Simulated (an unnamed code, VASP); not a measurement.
# Two plane-wave programs on P

File INCAR:

```
SYSTEM = P
PREC = Accurate
ENCUT = 520
EDIFF = 1E-6
ISMEAR = 0
SIGMA = 0.1
LREAL = .FALSE.
LASPH = .TRUE.
NELM = 100
ALGO = Normal
ISIF = 2
LWAVE = .FALSE.
LCHARG = .FALSE.
GGA = PE
NBANDS = 12
```

Contents of KPOINTS:

```
regular mesh
0
G
  6 6 6
  0 0 0
```

Contents of POSCAR:

```
P
1.0
    3.0311471183     -1.7291866435      0.0000000000
    3.0311471183      1.7291866435      0.0000000000
   -2.0171485889      0.0000000000      3.1127438868
P
2
Direct
    0.2286007838      0.2286007838      0.6840378331
    0.7713992162      0.7713992162      0.3159621669
```

Input for the unnamed code:

```yaml
crystal:
  lattice:
    - [3.0311471183, -1.7291866435, 0.0]
    - [3.0311471183, 1.7291866435, 0.0]
    - [-2.0171485889, 0.0, 3.1127438868]
  atoms:
    - { symbol: P, position: [0.2286007838, 0.2286007838, 0.6840378331] }
    - { symbol: P, position: [0.7713992162, 0.7713992162, 0.3159621669] }
basis:
  ecutwfc: 420
kpoints:
  mp_grid: { grid: [6, 6, 6] }
hamiltonian:
  xc: pbe
scf:
  occupations: { method: gaussian, width: 0.1 }
  lower_state_search: "off"
output:
  forces: true
  stress: true
  eigenvalues: true
```

Change from the starting cell: the structure that the rattled cell fell into.

Alike in both runs: task single point; functional PBE; k mesh 6 × 6 × 6; occupations gaussian, width 0.1 eV; no spin polarisation.

```csv
,VASP,unnamed code
version,VASP 6.6.1,unnamed code
potentials or method,"VASP PAW PBE potentials, release 64 (P)","scalar-relativistic, plane waves, PAW"
plane-wave cutoff (eV),520,420
valence electrons in the cell,10,10
```

The unnamed code gave:

* gap on the k mesh at the Fermi level (eV): none
* pressure (GPa): 0.2
* traceless stress, the component that is largest in VASP (GPa): 0.96
* rms of the force components (eV/Å): 0.092

Question: What did VASP give for the same quantities?

Answer: gap on the k mesh at the Fermi level (eV): none; pressure (GPa): -0.1; traceless stress, the component that is largest in VASP (GPa): 0.84; rms of the force components (eV/Å): 0.116.

Atom by atom the forces differ by 0.025 eV/Å (rms over components). A gap of «none» marks a metal or a gap that the smearing closes.

The k mesh is coarse, so the values compare programs but aren't converged.

Run times:

- unnamed code: 1.4 s of wall time on 1 thread of an Arm Neoverse V1, started by `dft run input.yaml --threads 1 --pin off --max-ram 2560MiB --backend cpu --events-out ev --progress --plain --runs-dir out`.

Each time is that of a single run on a host shared with other jobs, which can slow it. A time includes anything else that the run computed. The unnamed code was a development build.
